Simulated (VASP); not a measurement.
Set up this calculation in VASP 6.6.1, as the native input.

```
Task                   : single point
Functional             : PBE
Potentials or basis    : VASP PAW PBE potentials, release 64 (Fe)
Cutoff                 : 520 eV
k mesh                 : 28 × 28 × 28
Occupations            : fermi-dirac, width 0.0612256 eV
Spin                   : no spin polarisation
Dipole correction      : no
Further INCAR settings : ALGO = Normal; EDIFF = 1e-06; NBANDS = 10
```

The structure of Fe lies in POSCAR:

```
Fe
1.0
   -1.3515774847      1.3515774847      1.3515774847
    1.3515774847     -1.3515774847      1.3515774847
    1.3515774847      1.3515774847     -1.3515774847
Fe
1
Direct
    0.0000000000      0.0000000000      0.0000000000
```

One way to write it, as run:

INCAR

```
SYSTEM = Fe
PREC = Accurate
ENCUT = 520
EDIFF = 1E-6
ISMEAR = -1
SIGMA = 0.06122561905347299
LREAL = .False.
LASPH = .True.
NELM = 80
ALGO = Normal
ISIF = 2
LWAVE = .False.
LCHARG = .False.
GGA = PE
NBANDS = 10
```

KPOINTS

```
regular mesh
0
Gamma
  28 28 28
  0 0 0
```

Potentials or basis: VASP PAW PBE potentials, release 64 (Fe).

Run with:

```console
$ cat potpaw_PBE.64/Fe/POTCAR > POTCAR
$ mpirun -np 1 vasp_std > vasp.out
```

Results of the run:

```
Pressure               : 17.5 GPa
Band gap on the k mesh : zero (band 4 reaches 8.56 eV, above the bottom of band 5 at 6.24 eV)
```

Caveat: the run has no spin polarisation.

It took 94 s on 1 thread of AMD EPYC 7R13 (shared host), peak memory 0.14 GiB.
